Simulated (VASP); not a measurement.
# MnPt2 in VASP: further runs

The runs below take MnPt2 through single point, relaxation of cell and atoms, with PBE, LDA, PBEsol.

All numbers are computed with VASP 6.6.1; they aren't measurements. Logs are shortened: lines on timing, memory, paths and dates and some standing lists are left out, and cuts for length are marked.

### Step 1. The cell of the first run

The structure is trigonal, space group P-3m1 (No. 164). Conventional cell: a = 2.858 Å, b = 2.858 Å, c = 6.533 Å, α = 90.00°, β = 90.00°, γ = 120.00°. Within 3.5 Å of Pt (site symmetry 3m) lie 3 Mn at 2.64 Å and 9 Pt at 2.86 to 2.91 Å. Within 3.5 Å of Mn (site symmetry -3m) lie 6 Pt at 2.64 Å and 6 Mn at 2.86 Å.

### Step 2. Single point, PBE, collinear spin, ferromagnetic start

Input file INCAR:

```
  PREC = Accurate
  ENCUT = 680
  EDIFF = 1E-6
  ISMEAR = -1
  SIGMA = 0.05
  LREAL = F
  LASPH = T
  NELM = 200
  ALGO = Normal
  ISIF = 2
  LWAVE = F
  LCHARG = T
  ISPIN = 2
  MAGMOM = 0 0 3
  LORBIT = 11
  NUPDOWN = 3.0
  LMAXMIX = 4
  GGA = PE
  LELF = T
  LVHAR = T
  NBANDS = 36
  GGA_COMPAT = F
```

Input file KPOINTS:

```
regular mesh
0
Gamma
  9 9 4
```

Input file POSCAR:

```
MnPt2
1.0
    2.8584044518      0.0000000000      0.0000000000
   -1.4292022259      2.4754508696      0.0000000000
    0.0000000000      0.0000000000      6.5325040000
Pt Mn
2 1
Direct
    0.6666666667      0.3333333333      0.3162060000
    0.3333333333      0.6666666667      0.6837940000
    0.0000000000      0.0000000000      0.0000000000
```

Potentials or basis: VASP PAW PBE potentials, release 64 (Pt_sv_GW, Mn_sv).

The run is started by

```bash
$ cat potpaw_PBE.64/Pt_sv_GW/POTCAR potpaw_PBE.64/Mn_sv/POTCAR > POTCAR
$ mpirun -np 1 vasp_std > vasp.out
```

OUTCAR:

```text
PREC = Accurate
   ENCUT = 680
   EDIFF = 1E-6
   ISMEAR = -1
   LREAL = F
   LASPH = T
   NELM = 200
   ISIF = 2
   ISPIN = 2
   LORBIT = 11
   NUPDOWN = 3.0
   GGA = PE

 ion  position               nearest neighbor table
   1  0.667  0.333  0.316-   3 2.64   3 2.64   3 2.64   2 2.91   2 2.91   2 2.91
   2  0.333  0.667  0.684-   3 2.64   3 2.64   3 2.64   1 2.91   1 2.91   1 2.91
   3  0.000  0.000  0.000-   1 2.64   2 2.64   1 2.64   2 2.64   1 2.64   2 2.64

  LATTYP: Found a hexagonal cell.
 ALAT       =     2.8584044518
 C/A-ratio  =     2.2853672775

  Lattice vectors:

 A1 = (   2.8584044518,   0.0000000000,   0.0000000000)
 A2 = (  -1.4292022259,   2.4754508696,   0.0000000000)
 A3 = (   0.0000000000,   0.0000000000,   6.5325040000)

Analysis of symmetry for initial positions (statically):
=====================================================================
 Subroutine PRICEL returns:
 Original cell was already a primitive cell.

 Routine SETGRP: Setting up the symmetry group for a
 hexagonal supercell.

 Subroutine GETGRP returns: Found 12 space group operations
 (whereof 12 operations were pure point group operations)
 out of a pool of 24 trial point group operations.

The static configuration has the point symmetry D_3d.

Analysis of symmetry for dynamics (positions and initial velocities):
=====================================================================
 Subroutine PRICEL returns:
 Original cell was already a primitive cell.

 Routine SETGRP: Setting up the symmetry group for a
 hexagonal supercell.

 Subroutine GETGRP returns: Found 12 space group operations
 (whereof 12 operations were pure point group operations)
 out of a pool of 24 trial point group operations.

The dynamic configuration has the point symmetry D_3d.

Analysis of structural, dynamic, and magnetic symmetry:
=====================================================================
 Subroutine PRICEL returns:
 Original cell was already a primitive cell.

 Routine SETGRP: Setting up the symmetry group for a
 hexagonal supercell.

 Subroutine GETGRP returns: Found 12 space group operations
 (whereof 12 operations were pure point group operations)
 out of a pool of 24 trial point group operations.

The overall configuration has the point symmetry D_3d.

 Subroutine INISYM returns: Found 12 space group operations
 (whereof 12 operations are pure point group operations),
 and found     1 'primitive' translations

----------------------------------------------------------------------------------------

                                     Primitive cell

  volume of cell :      46.2230

  direct lattice vectors                    reciprocal lattice vectors
     2.858404452  0.000000000  0.000000000     0.349845523  0.201983407  0.000000000
    -1.429202226  2.475450870  0.000000000     0.000000000  0.403966814  0.000000000
     0.000000000  0.000000000  6.532504000     0.000000000  0.000000000  0.153080656

  length of vectors
     2.858404452  2.858404452  6.532504000     0.403966814  0.403966814  0.153080656

  position of ions in fractional coordinates (direct lattice)
     0.666666667  0.333333333  0.316206000
     0.333333333  0.666666667  0.683794000
     0.000000000  0.000000000  0.000000000

  ion indices of the primitive-cell ions
   primitive index   ion index
                 1           1
                 2           2
                 3           3

----------------------------------------------------------------------------------------

 KPOINTS: regular mesh

Automatic generation of k-mesh.
 Grid dimensions read from file:
 generate k-points for:    9    9    4

 Generating k-lattice:

  Cartesian coordinates                     Fractional coordinates (reciprocal lattice)
     0.038871725  0.022442601  0.000000000     0.111111111 -0.000000000  0.000000000
     0.000000000  0.044885202  0.000000000     0.000000000  0.111111111  0.000000000
     0.000000000  0.000000000  0.038270164     0.000000000  0.000000000  0.250000000

  Length of vectors
     0.044885202  0.044885202  0.038270164

  Shift w.r.t. Gamma in fractional coordinates (k-lattice)
     0.000000000  0.000000000  0.000000000

 Subroutine IBZKPT returns following result:
 ===========================================

 Found     43 irreducible k-points:

 Following reciprocal coordinates:
            Coordinates               Weight
  0.000000  0.000000  0.000000      1.000000
  0.111111  0.000000  0.000000      6.000000
  0.222222  0.000000  0.000000      6.000000
  0.333333  0.000000  0.000000      6.000000
  0.444444  0.000000  0.000000      6.000000
  0.111111  0.111111  0.000000      6.000000
[... 16 lines left out ...]
  0.222222  0.111111  0.250000     12.000000
 -0.111111  0.333333  0.250000     12.000000
 [... further k-points ...]
   k-points           NKPTS =     43   k-points in BZ     NKDIM =     43   number of bands    NBANDS=     36
   number of dos      NEDOS =    301   number of ions     NIONS =      3
   total plane-waves  NPLWV =  32256
   dimension x,y,z NGX =    24 NGY =   24 NGZ =   56
   dimension x,y,z NGXF=    48 NGYF=   48 NGZF=  112
   ions per type =               2   1
   NGX,Y,Z   is equivalent  to a cutoff of  13.96, 13.96, 14.25 a.u.
   NGXF,Y,Z  is equivalent  to a cutoff of  27.92, 27.92, 28.50 a.u.
 SYSTEM =  unknown system
   PREC   = accura    normal or accurate (medium, high low for compatibility)
   ISTART =      0    job   : 0-new  1-cont  2-samecut
   ICHARG =      2    charge: 1-file 2-atom 10-const
   ISPIN  =      2    spin polarized calculation?
   LNONCOLLINEAR =      F non collinear calculations
   LSORBIT =      F    spin-orbit coupling
   LASPH  =      T    aspherical Exc in radial PAW
   ENCUT  =  680.0 eV  49.98 Ry    7.07 a.u.   6.08  6.08 13.89*2*pi/ulx,y,z
   NELM   =    200;   NELMIN=  2; NELMDL= -5     # of ELM steps
   EDIFF  = 0.1E-05   stopping-criterion for ELM
   LREAL  =      F    real-space projection
[... 7 lines left out ...]
   TEBEG  =    0.0;   TEEND  =   0.0 temperature during run
   PSTRESS=    0.0 pullay stress
   NELECT =      51.0000    total number of electrons
   NUPDOWN=       3.0000    fix difference up-down
   EMIN   =  10.00;   EMAX   =-10.00  energy-range for DOS
   EFERMI =   0.00;   METHOD = LEGACY
   ISMEAR =    -1;   SIGMA  =   0.05  broadening in eV -4-tet -1-fermi 0-gaus
   EFERMI_NEDOS =   21; number of points for ismear=-14 and -15
   IALGO  =     38    algorithm
   IMIX   =      4    mixing-type and parameters
     AMIX     =   0.40;   BMIX     =  1.00
     AMIX_MAG =   1.60;   BMIX_MAG =  1.00
  volume/ion in A,a.u.               =      15.41       103.98
  Fermi-wavevector in a.u.,A,eV,Ry     =   1.691657  3.196768 38.935842  2.861704
  Thomas-Fermi vector in A             =   2.773384
   LORBIT       =     11    0 simple, 1 ext, 2 COOP (PROOUT), +10 PAW based schemes
   GGA     = PE    functional components
   LHFCALC =     F    Hartree Fock is set to
   AEXX    =    0.0000 exact exchange contribution
   IVDW    =     0    specifies the selected vdW correction
   LEPSILON=     F    determine dielectric tensor
   LRPA    =     F    only Hartree local field effects (RPA)
 spin polarized calculation
  energy-cutoff  :      680.00
  volume of cell :       46.22
 maximum number of plane-waves:      1884
   NGX = 13   NGY = 13   NGZ = 27

 number of electron      51.0000010 magnetization       3.0000003

 Free energy of the ion-electron system (eV)
  ---------------------------------------------------
  ext. energy  EPLUGINS =         0.00000000
  ---------------------------------------------------
  free energy    TOTEN  =       -21.60850172 eV

  energy without entropy =      -21.57229723  energy(sigma->0) =      -21.59039948

 E-fermi :  10.2433     XC(G=0): -13.2849

 val. band max:       10.2275774297   @ k =   0.2222   0.2222   0.0000
 cond. band min:       9.8177633807   @ k =   0.4444   0.1111   0.5000
 fundamental gap:     -0.4098140490
 Fermi energy:         9.7911093865

 spin component 1

 k-point     1 :       0.0000    0.0000    0.0000
  band No.  band energies     occupation
      1     -88.5994      1.00000
      2     -88.5913      1.00000
      3     -70.7261      1.00000
      4     -42.8368      1.00000
      5     -42.7082      1.00000
      6     -42.5642      1.00000
[... 28 lines left out ...]
     35      27.2200      0.00000
     36      29.0172      0.00000

 k-point     2 :       0.1111    0.0000    0.0000
  band No.  band energies     occupation
      1     -88.5974      1.00000
      2     -88.5900      1.00000
      3     -70.7242      1.00000
      4     -42.8304      1.00000
      5     -42.7092      1.00000
      6     -42.5928      1.00000
[... 28 lines left out ...]
     35      26.1270      0.00000
     36      26.8262      0.00000

 k-point     3 :       0.2222    0.0000    0.0000
  band No.  band energies     occupation
      1     -88.5927      1.00000
      2     -88.5866      1.00000
      3     -70.7195      1.00000
      4     -42.8142      1.00000
      5     -42.7198      1.00000
      6     -42.6580      1.00000
[... 28 lines left out ...]
     35      24.5204      0.00000
     36      24.8666      0.00000
[... 742 lines left out ...]
 k-point    23 :       0.2222    0.1111    0.2500
  band No.  band energies     occupation
      1     -88.5890      1.00000
      2     -88.5840      1.00000
      3     -70.7159      1.00000
      4     -42.8022      1.00000
      5     -42.7400      1.00000
      6     -42.7013      1.00000
[... 28 lines left out ...]
     35      23.8695      0.00000
     36      25.1995      0.00000

 k-point    24 :      -0.1111    0.3333    0.2500
  band No.  band energies     occupation
      1     -88.5890      1.00000
      2     -88.5840      1.00000
      3     -70.7159      1.00000
      4     -42.8037      1.00000
      5     -42.7419      1.00000
      6     -42.6988      1.00000
[... 28 lines left out ...]
     35      23.6273      0.00000
     36      25.1409      0.00000

 [... further k-points ...]

 spin component 2

 k-point     1 :       0.0000    0.0000    0.0000
  band No.  band energies     occupation
      1     -88.6298      1.00000
      2     -88.6218      1.00000
      3     -67.3350      1.00000
      4     -42.8424      1.00000
      5     -42.7101      1.00000
      6     -42.6197      1.00000
[... 28 lines left out ...]
     35      27.2239      0.00000
     36      29.5384      0.00000

 k-point     2 :       0.1111    0.0000    0.0000
  band No.  band energies     occupation
      1     -88.6279      1.00000
      2     -88.6205      1.00000
      3     -67.3329      1.00000
      4     -42.8359      1.00000
      5     -42.7126      1.00000
      6     -42.6469      1.00000
[... 28 lines left out ...]
     35      26.4341      0.00000
     36      27.3652      0.00000

 k-point     3 :       0.2222    0.0000    0.0000
  band No.  band energies     occupation
      1     -88.6231      1.00000
      2     -88.6170      1.00000
      3     -67.3276      1.00000
      4     -42.8205      1.00000
      5     -42.7433      1.00000
      6     -42.7040      1.00000
[... 28 lines left out ...]
     35      24.8166      0.00000
     36      25.1107      0.00000
[... 742 lines left out ...]
 k-point    23 :       0.2222    0.1111    0.2500
  band No.  band energies     occupation
      1     -88.6195      1.00000
      2     -88.6145      1.00000
      3     -67.3235      1.00000
      4     -42.8132      1.00000
      5     -42.7819      1.00000
      6     -42.7490      1.00000
[... 28 lines left out ...]
     35      24.3203      0.00000
     36      25.4062      0.00000

 k-point    24 :      -0.1111    0.3333    0.2500
  band No.  band energies     occupation
      1     -88.6195      1.00000
      2     -88.6145      1.00000
      3     -67.3235      1.00000
      4     -42.8139      1.00000
      5     -42.7831      1.00000
      6     -42.7478      1.00000
[... 28 lines left out ...]
     35      23.9855      0.00000
     36      25.4158      0.00000

 [... further k-points ...]

------------------------ aborting loop because EDIFF is reached ----------------------------------------

  FORCE on cell =-STRESS in cart. coord.  units (eV):
  Direction    XX          YY          ZZ          XY          YZ          ZX
  --------------------------------------------------------------------------------------
  -------------------------------------------------------------------------------------
  Total       -2.3495529     -2.3495529     -1.2475563      0.0000000     -0.0000000      0.0000000
  in kB      -81.4400677    -81.4400677    -43.2427249      0.0000000     -0.0000000      0.0000000
  external PRESSURE =     -68.7076201 kB  Pullay stress =       0.0000000 kB

 VOLUME and BASIS-vectors are now :
 -----------------------------------------------------------------------------
  energy-cutoff  :      680.00
  volume of cell :       46.22
      direct lattice vectors                 reciprocal lattice vectors
     2.858404452  0.000000000  0.000000000     0.349845523  0.201983407  0.000000000
    -1.429202226  2.475450870  0.000000000     0.000000000  0.403966814  0.000000000
     0.000000000  0.000000000  6.532504000     0.000000000  0.000000000  0.153080656

 POSITION                                       TOTAL-FORCE (eV/Angst)
 -----------------------------------------------------------------------------------
      1.42920      0.82515      2.06562        -0.000000     -0.000000     -0.069544
     -0.00000      1.65030      4.46689         0.000000      0.000000      0.069544
      0.00000      0.00000      0.00000         0.000000      0.000000      0.000000
 -----------------------------------------------------------------------------------
    total drift:                                0.000000     -0.000000      0.000000

  FREE ENERGIE OF THE ION-ELECTRON SYSTEM (eV)
  ---------------------------------------------------
  free  energy   TOTEN  =       -21.6085017209 eV

  energy  without entropy=      -21.5722972331  energy(sigma->0) =      -21.59039948

 total charge

# of ion       s       p       d       f       tot
--------------------------------------------------
    1        4.239   6.077   7.447   0.015  17.778
    2        4.239   6.077   7.447   0.015  17.778
    3        2.186   6.038   4.632   0.000  12.856
--------------------------------------------------
tot         10.664  18.192  19.526   0.030  48.412

 magnetization (x)

# of ion       s       p       d       f       tot
--------------------------------------------------
    1       -0.072  -0.003  -0.059   0.001  -0.133
    2       -0.072  -0.003  -0.059   0.001  -0.133
    3        0.008   0.009   2.945   0.000   2.963
--------------------------------------------------
tot         -0.136   0.004   2.827   0.002   2.697
```

Wall time 8 min (1 thread of AMD EPYC 7R43 (Zen 3), shared host); peak memory 0.27 GiB.

What came out:

| Quantity | Value |
| --- | --- |
| Free energy | -21.6085 eV |
| Pressure | -6.9 GPa |
| Largest force | 0.070 eV/Å |
| Net moment | 3.00 μB per cell |
| Site moments | Pt -0.13; Mn +2.96 μB |
| Valence electrons inside the program's atomic spheres | Pt 17.78; Mn 12.86 |

Forces on the atoms (eV/Å):
```
Pt   0.000  0.000 -0.070
Pt   0.000  0.000  0.070
Mn   0.000  0.000  0.000
```

Stress tensor (GPa, compression positive):
```
-8.14  0.00  0.00
 0.00 -8.14  0.00
 0.00  0.00 -4.32
```

Caveat: the cell stands under tension; spin-orbit coupling is left out, which moves the levels of the heavy elements; the total moment is fixed, so each spin has its own Fermi level and the state may be an excited one.

### Step 3. Single point, LDA, collinear spin, ferromagnetic start

This run uses another cell than the first one, of 16.02 Å³/atom.

Input file INCAR:

```
SYSTEM = MnPt2
PREC     = Accurate       ! precision mode
ENCUT    = 680            ! plane-wave cutoff, eV
EDIFF    = 1E-6           ! SCF threshold, eV
ISMEAR   = -1             ! smearing method
SIGMA    = 0.05           ! smearing width, eV
LREAL    = .FALSE.        ! projectors in reciprocal space
LASPH    = .TRUE.         ! aspherical terms in the spheres
NELM     = 200            ! most SCF steps
ALGO     = Normal         ! electronic algorithm
ISIF     = 2              ! what is computed and relaxed
LWAVE    = .FALSE.        ! write WAVECAR
LCHARG   = .FALSE.        ! write CHGCAR
ISPIN    = 2              ! spin polarisation
MAGMOM   = 0 0 4          ! initial moments
LORBIT   = 11             ! projections on sites
LMAXMIX  = 4              ! l up to which the mixer works
GGA      = CA             ! functional
NBANDS   = 36             ! bands
GGA_COMPAT= .FALSE.
```

Input file KPOINTS:

```
regular mesh
0
G
  11 11 4
  0 0 0
```

Input file POSCAR:

```
MnPt2
1.0
    2.8960193503      0.0000000000      0.0000000000
   -1.4480096751      2.5080263272      0.0000000000
    0.0000000000      0.0000000000      6.6184678581
Pt Mn
2 1
Direct
    0.6666666667      0.3333333333      0.3162060000
    0.3333333333      0.6666666667      0.6837940000
    0.0000000000      0.0000000000      0.0000000000
```

Potentials or basis: VASP PAW LDA potentials, release 64 (Pt_sv_GW, Mn_sv).

The run is started by

```bash
$ cat potpaw_LDA.64/Pt_sv_GW/POTCAR potpaw_LDA.64/Mn_sv/POTCAR > POTCAR
$ mpirun -np 1 vasp_std > vasp.out
```

It took 7.4 min on 1 thread of Intel Xeon Platinum 8488C (Sapphire Rapids), shared host; peak memory 0.33 GiB.

The run converged. Its results:

```
Free energy                                           : -23.8151 eV
Pressure                                              : -35.1 GPa
Largest force                                         : 0.537 eV/Å
Net moment                                            : 0.00 μB per cell
Valence electrons inside the program's atomic spheres : Pt 18.04; Mn 12.82
```

Forces on the atoms (eV/Å):
```
Pt   0.000  0.000 -0.537
Pt   0.000  0.000  0.537
Mn   0.000  0.000  0.000
```

Stress tensor (GPa, compression positive):
```
-38.18   0.00   0.00
  0.00 -38.18   0.00
  0.00   0.00 -28.97
```

Levels at points of the mesh, in eV from the Fermi level:
Spin up:
```tsv
k point	band 24	band 25	band 26	band 27	band 28	band 29
(0.00, 0.00, 0.00)	-1.10	-1.10	-0.85	-0.30	-0.30	0.30
(0.00, 0.00, 0.50)	-1.72	-1.20	-0.31	-0.31	0.60	0.61
```
Spin down:
```csv
k point,band 24,band 25,band 26,band 27,band 28,band 29
"(0.00, 0.00, 0.00)",-1.10,-1.10,-0.85,-0.30,-0.30,0.30
"(0.00, 0.00, 0.50)",-1.72,-1.20,-0.31,-0.31,0.60,0.62
```

Caveat: the stress differs along the axes, from -38 to -29 GPa; the moments typed at the start vanished in this run; spin-orbit coupling is left out, which moves the levels of the heavy elements.

### Step 4. Single point, PBE, collinear spin, ferromagnetic start

Input file INCAR:

```
  PREC = Accurate
  ENCUT = 680
  EDIFF = 1E-6
  ISMEAR = -1
  SIGMA = 0.05
  LREAL = F
  LASPH = T
  NELM = 200
  ALGO = Normal
  ISIF = 2
  LWAVE = F
  LCHARG = F
  ISPIN = 2
  MAGMOM = 0 0 4
  LORBIT = 11
  NUPDOWN = 4.0
  LMAXMIX = 4
  GGA = PE
  NBANDS = 36
  GGA_COMPAT = F
```

Input file KPOINTS:

```
Automatic mesh
0
Gamma
  9 9 4
```

Input file POSCAR:

```
MnPt2
1.0
    2.8584044518      0.0000000000      0.0000000000
   -1.4292022259      2.4754508696      0.0000000000
    0.0000000000      0.0000000000      6.5325040000
Pt Mn
2 1
Direct
    0.6666666667      0.3333333333      0.3162060000
    0.3333333333      0.6666666667      0.6837940000
    0.0000000000      0.0000000000      0.0000000000
```

Potentials or basis: VASP PAW PBE potentials, release 64 (Pt_sv_GW, Mn_sv).

The run is started by

```bash
$ cat potpaw_PBE.64/Pt_sv_GW/POTCAR potpaw_PBE.64/Mn_sv/POTCAR > POTCAR
$ mpirun -np 1 vasp_std > vasp.out
```

Wall time 6.6 min (1 thread of AMD EPYC 7R13 (Zen 3), shared host); peak memory 0.28 GiB.

Results (log left out):

| Property | Result |
| --- | --- |
| Free energy | -21.7846 eV |
| Pressure | -3.0 GPa |
| Largest force | 0.035 eV/Å |
| Net moment | 4.00 μB per cell |
| Site moments | Pt +0.11; Mn +3.41 μB |
| Valence electrons inside the program's atomic spheres | Pt 17.78; Mn 12.86 |

Forces on the atoms (eV/Å):
```
Pt   0.000  0.000  0.035
Pt   0.000  0.000 -0.035
Mn   0.000  0.000  0.000
```

Stress tensor (GPa, compression positive):
```
-4.15  0.00  0.00
 0.00 -4.15  0.00
 0.00  0.00 -0.80
```

Caveat: the cell stands under tension; spin-orbit coupling is left out, which moves the levels of the heavy elements; the total moment is fixed, so each spin has its own Fermi level and the state may be an excited one.

(Continued in part 2 of 2.)
